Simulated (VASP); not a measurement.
# Sc2NF3 (P-6m2) in VASP: relaxation of cell and atoms with PBE

Aim: the relaxation of cell and atoms of Sc2NF3 with PBE.

Program: VASP 6.6.1. These are calculated values, not measurements. Logs are shortened: lines on timing, memory, paths and dates and some standing lists are left out, and cuts for length are marked.

## Step 1: The cell of the first run

It takes space group P-6m2 (No. 187, hexagonal). The conventional cell has a = 3.645 Å, b = 3.645 Å, c = 6.813 Å, α = 90.00°, β = 90.00°, γ = 120.00°. Sc (site symmetry 3m) has 3 N at 2.70 Å and 9 F at 2.70 to 2.72 Å and 8 Sc at 3.38 to 3.65 Å within 3.7 Å. N (site symmetry -6m2) has 3 F at 2.10 Å and 6 Sc at 2.70 Å within 2.8 Å. F (site symmetry -6m2) has 3 F at 2.10 Å and 6 Sc at 2.72 Å within 2.8 Å. Within 2.8 Å of F (site symmetry -6m2) lie 3 N at 2.10 Å and 6 Sc at 2.70 Å. Within 2.8 Å of F (site symmetry -6m2) lie 3 F at 2.10 Å and 6 Sc at 2.72 Å.

The cell was generated, and may not be a known phase.

## Step 2: Relaxation of cell and atoms, PBE

INCAR

```
SYSTEM = Sc2NF3
PREC     = Accurate       ! precision mode
ENCUT    = 600            ! plane-wave cutoff, eV
EDIFF    = 1E-7           ! SCF threshold, eV
ISMEAR   = 0              ! smearing method
SIGMA    = 0.15           ! smearing width, eV
LREAL    = .FALSE.        ! projectors in reciprocal space
LASPH    = .TRUE.         ! aspherical terms in the spheres
NELM     = 120            ! most SCF steps
ALGO     = Normal         ! electronic algorithm
ISIF     = 3              ! what is computed and relaxed
LWAVE    = .FALSE.        ! write WAVECAR
LCHARG   = .FALSE.        ! write CHGCAR
GGA      = PE             ! functional
IBRION   = 2              ! ionic algorithm
NSW      = 36             ! ionic steps
EDIFFG   = -0.08          ! ionic threshold
GGA_COMPAT= .FALSE.      
NELMIN   = 4
```

KPOINTS

```
Automatic mesh
0
G
  4 4 2
  0 0 0
```

POSCAR

```
Sc2NF3
1.0
    3.6452844600      0.0000000000      0.0000000000
   -1.8226422300      3.1569089500      0.0000000000
    0.0000000000      0.0000000000      6.8126826300
Sc N F
2 1 3
Direct
    0.6666666700      0.3333333300      0.2480740000
    0.6666666700      0.3333333300      0.7519260000
    0.0000000000      0.0000000000      0.0000000000
    0.0000000000      0.0000000000      0.5000000000
    0.3333333300      0.6666666700      0.0000000000
    0.3333333300      0.6666666700      0.5000000000
```

Potentials or basis: VASP PAW PBE potentials, release 64 (Sc_sv, N, F).

Started as:

```console
> cat potpaw_PBE.64/Sc_sv/POTCAR potpaw_PBE.64/N/POTCAR potpaw_PBE.64/F/POTCAR > POTCAR
> mpirun -np 1 vasp_std > vasp.out
```

OUTCAR:

```text
SYSTEM = Sc2NF3
   PREC = Accurate
   ENCUT = 600
   EDIFF = 1E-7
   ISMEAR = 0
   LREAL = .FALSE.
   LASPH = .TRUE.
   NELM = 120
   ISIF = 3
   GGA = PE
   IBRION = 2
   NSW = 36
   EDIFFG = -0.08
   NELMIN = 4

 ion  position               nearest neighbor table
   1  0.667  0.333  0.248-   2 3.38
   2  0.667  0.333  0.752-   1 3.38
   3  0.000  0.000  0.000-
   4  0.000  0.000  0.500-
   5  0.333  0.667  0.000-
   6  0.333  0.667  0.500-

  LATTYP: Found a hexagonal cell.
 ALAT       =     3.6452844600
 C/A-ratio  =     1.8689028812

  Lattice vectors:

 A1 = (   3.6452844600,   0.0000000000,   0.0000000000)
 A2 = (  -1.8226422300,   3.1569089500,   0.0000000000)
 A3 = (   0.0000000000,   0.0000000000,   6.8126826300)

Analysis of symmetry for initial positions (statically):
=====================================================================
 Subroutine PRICEL returns:
 Original cell was already a primitive cell.

 Routine SETGRP: Setting up the symmetry group for a
 hexagonal supercell.

 Subroutine GETGRP returns: Found 12 space group operations
 (whereof 12 operations were pure point group operations)
 out of a pool of 24 trial point group operations.

The static configuration has the point symmetry D_3h.

Analysis of symmetry for dynamics (positions and initial velocities):
=====================================================================
 Subroutine PRICEL returns:
 Original cell was already a primitive cell.

 Routine SETGRP: Setting up the symmetry group for a
 hexagonal supercell.

 Subroutine GETGRP returns: Found 12 space group operations
 (whereof 12 operations were pure point group operations)
 out of a pool of 24 trial point group operations.

The dynamic configuration has the point symmetry D_3h.

 Subroutine INISYM returns: Found 12 space group operations
 (whereof 12 operations are pure point group operations),
 and found     1 'primitive' translations

----------------------------------------------------------------------------------------

                                     Primitive cell

  volume of cell :      78.3992

[... 63 lines left out ...]
   total plane-waves  NPLWV =  48600
   dimension x,y,z NGX =    30 NGY =   30 NGZ =   54
   dimension x,y,z NGXF=    60 NGYF=   60 NGZF=  108
   ions per type =               2   1   3
   NGX,Y,Z   is equivalent  to a cutoff of  13.68, 13.68, 13.18 a.u.
   NGXF,Y,Z  is equivalent  to a cutoff of  27.36, 27.36, 26.35 a.u.
 SYSTEM =  Sc2NF3
   PREC   = accura    normal or accurate (medium, high low for compatibility)
   ISTART =      0    job   : 0-new  1-cont  2-samecut
   ICHARG =      2    charge: 1-file 2-atom 10-const
   ISPIN  =      1    spin polarized calculation?
   LNONCOLLINEAR =      F non collinear calculations
   LSORBIT =      F    spin-orbit coupling
   LASPH  =      T    aspherical Exc in radial PAW
   ENCUT  =  600.0 eV  44.10 Ry    6.64 a.u.   7.28  7.28 13.61*2*pi/ulx,y,z
   NELM   =    120;   NELMIN=  4; NELMDL= -5     # of ELM steps
   EDIFF  = 0.1E-06   stopping-criterion for ELM
   LREAL  =      F    real-space projection
   EDIFFG = -.8E-01   stopping-criterion for IOM
   NSW    =     36    number of steps for IOM
   IBRION =      2    ionic relax: 0-MD 1-quasi-New 2-CG
   NFREE  =      1    steps in history (QN), initial steepest desc. (CG)
   ISIF   =      3    stress and relaxation
   ISYM   =      2    0-nonsym 1-usesym 2-fastsym
   POTIM  = 0.5000    time-step for ionic-motion
   TEBEG  =    0.0;   TEEND  =   0.0 temperature during run
   PSTRESS=    0.0 pullay stress
   NELECT =      48.0000    total number of electrons
   NUPDOWN=      -1.0000    fix difference up-down
   EMIN   =  10.00;   EMAX   =-10.00  energy-range for DOS
   EFERMI =   0.00;   METHOD = LEGACY
   ISMEAR =     0;   SIGMA  =   0.15  broadening in eV -4-tet -1-fermi 0-gaus
   EFERMI_NEDOS =   21; number of points for ismear=-14 and -15
   IALGO  =     38    algorithm
   IMIX   =      4    mixing-type and parameters
     AMIX     =   0.40;   BMIX     =  1.00
     AMIX_MAG =   1.60;   BMIX_MAG =  1.00
  volume/ion in A,a.u.               =      13.07        88.18
  Fermi-wavevector in a.u.,A,eV,Ry     =   1.390117  2.626940 26.292243  1.932425
  Thomas-Fermi vector in A             =   2.514083
   LORBIT       =      0    0 simple, 1 ext, 2 COOP (PROOUT), +10 PAW based schemes
   GGA     = PE    functional components
   LHFCALC =     F    Hartree Fock is set to
   AEXX    =    0.0000 exact exchange contribution
   IVDW    =     0    specifies the selected vdW correction
   LEPSILON=     F    determine dielectric tensor
   LRPA    =     F    only Hartree local field effects (RPA)
 conjugate gradient relaxation of ions
 non-spin polarized calculation
 Gauss-broadening in eV      SIGMA  =   0.15
  energy-cutoff  :      600.00
  volume of cell :       78.40
 maximum number of plane-waves:      2640
 NGX is ok and might be reduce to    30

--------------------------------------- Ionic step        1  -------------------------------------------

 number of electron      47.9999986 magnetization

 Free energy of the ion-electron system (eV)
  ---------------------------------------------------
  ext. energy  EPLUGINS =         0.00000000
  ---------------------------------------------------
  free energy    TOTEN  =       -33.92430482 eV

  energy without entropy =      -33.88351555  energy(sigma->0) =      -33.90391018

------------------------ aborting loop because EDIFF is reached ----------------------------------------

  FORCE on cell =-STRESS in cart. coord.  units (eV):
  Direction    XX          YY          ZZ          XY          YZ          ZX
  --------------------------------------------------------------------------------------
  -------------------------------------------------------------------------------------
  Total        4.1143947      4.1143947    -21.8228707      0.0000000      0.0000000      0.0000000
  in kB       84.0823601     84.0823603   -445.9753170      0.0000000      0.0000000      0.0000000
  external PRESSURE =     -92.6035322 kB  Pullay stress =       0.0000000 kB
[... 187 lines left out ...]
--------------------------------------- Ionic step        6  -------------------------------------------

 number of electron      48.0000017 magnetization

 Free energy of the ion-electron system (eV)
  ---------------------------------------------------
  ext. energy  EPLUGINS =         0.00000000
  ---------------------------------------------------
  free energy    TOTEN  =       -36.85151150 eV

  energy without entropy =      -36.82420219  energy(sigma->0) =      -36.83785685

 E-fermi :   5.0430     XC(G=0): -11.4054

 val. band max:        4.9861545365   @ k =   0.2500   0.0000   0.0000
 cond. band min:       5.0772278883   @ k =   0.5000   0.0000   0.0000
 fundamental gap:      0.0910733518
 Fermi energy:         5.0430162868

 k-point     1 :       0.0000    0.0000    0.0000
  band No.  band energies     occupation
      1     -45.0601      2.00000
      2     -44.9147      2.00000
      3     -24.2142      2.00000
      4     -23.5738      2.00000
      5     -23.5738      2.00000
      6     -23.4559      2.00000
[... 270 lines left out ...]
  FREE ENERGIE OF THE ION-ELECTRON SYSTEM (eV)
  ---------------------------------------------------
  free  energy   TOTEN  =       -36.8515114995 eV

  energy  without entropy=      -36.8242021909  energy(sigma->0) =      -36.83785685

 reached required accuracy - stopping structural energy minimisation
```

OSZICAR:

```text
N       E                     dE             d eps       ncg     rms          rms(c)
DAV:   1     0.897633033321E+03    0.89763E+03   -0.25475E+04   448   0.209E+03
DAV:   2     0.143366659448E+03   -0.75427E+03   -0.74467E+03   472   0.672E+02
DAV:   3    -0.310389485601E+02   -0.17441E+03   -0.16942E+03   716   0.279E+02
[... 76 lines left out ...]
DAV:   4    -0.368515115665E+02   -0.15902E-05   -0.14315E-04   740   0.138E-01    0.302E-02
DAV:   5    -0.368515131834E+02   -0.16169E-05   -0.46690E-05   744   0.710E-02    0.143E-02
DAV:   6    -0.368515115716E+02    0.16119E-05   -0.20461E-05   700   0.285E-02    0.589E-03
DAV:   7    -0.368515114648E+02    0.10677E-06   -0.28759E-06   708   0.176E-02    0.208E-03
DAV:   8    -0.368515114995E+02   -0.34644E-07   -0.39422E-07   476   0.845E-03
   6 F= -.36851511E+02 E0= -.36837857E+02  d E =-.151544E-02
```

Run time: 2.8 min. Hardware: 1 thread of Intel Xeon (Emerald Rapids), shared host; peak memory 0.23 GiB.

What came out:

| Item | Value |
| --- | --- |
| Free energy | -36.8515 eV |
| Relaxed volume | 10.84 Å³/atom |
| Relaxed cell | a = 3.689 Å, b = 3.689 Å, c = 5.519 Å, α = 90.00°, β = 90.00°, γ = 120.00° |
| Space group after relaxing (to 0.1 Å) | P-6m2 (No. 187) |
| Energy gained by relaxing | 487.9 meV/atom |
| Ionic steps | 6 |
| Pressure after relaxing | -0.1 GPa |
| Largest force after relaxing | 0.075 eV/Å |
| Band gap on the k mesh | zero (bands 24 and 25 overlap by 0.73 eV) |

Forces in eV/Å, atoms in the order of the input:
```
Sc   0.000  0.000 -0.075
Sc   0.000  0.000  0.075
N    0.000  0.000  0.000
F    0.000  0.000  0.000
F    0.000  0.000  0.000
F    0.000  0.000  0.000
```

Step by step:
```csv
step,energy change (eV),largest force (eV/Å),pressure (GPa),volume (Å³)
1,0.0000,1.5975,-9.26,78.40
2,-2.8400,0.0940,-6.54,68.99
3,-2.8414,0.1495,-6.42,68.87
4,-2.9192,0.2485,2.20,64.06
5,-2.9257,0.2261,0.06,65.06
6,-2.9272,0.0745,-0.06,65.04
```

Final structure:
```
Sc N F
1.0
     3.68894    0.00000    0.00000
    -1.84447    3.19472    0.00000
     0.00000    0.00000    5.51875
Sc N F
2 1 3
Direct
  0.66667 0.33333 0.23905
  0.66667 0.33333 0.76095
  0.00000 0.00000 0.00000
  0.00000 0.00000 0.50000
  0.33333 0.66667 0.00000
  0.33333 0.66667 0.50000
```

Levels at points of the mesh, in eV from the Fermi level:
| k point | band 20 | band 21 | band 22 | band 23 | band 24 | band 25 | band 26 | band 27 | band 28 |
| --- | --- | --- | --- | --- | --- | --- | --- | --- | --- |
| (0.00, 0.00, 0.00) | -3.73 | -3.73 | -1.37 | -1.37 | -0.65 | -0.47 | 1.82 | 1.82 | 2.75 |
| (0.50, 0.00, 0.00) | -3.67 | -2.63 | -1.10 | -1.08 | -0.16 | 0.03 | 2.28 | 2.31 | 2.77 |
| (0.00, 0.00, 0.50) | -3.66 | -3.66 | -1.48 | -1.48 | -1.22 | 1.22 | 1.79 | 2.35 | 2.35 |
| (0.50, 0.00, 0.50) | -3.66 | -2.61 | -1.89 | -0.96 | -0.18 | 1.53 | 2.00 | 2.82 | 2.83 |

Caveat: the k points lie up to 0.57 Å⁻¹ apart in the final cell, too coarse for converged energies and pressures of a metal; the volume moved by over 15 % at a fixed basis, so the end points are rough; the relaxation stopped at a loose force limit of 0.08 eV/Å, so its end isn't a converged minimum.

The gap in the log of VASP goes by the Fermi energy; the results here count the filled bands.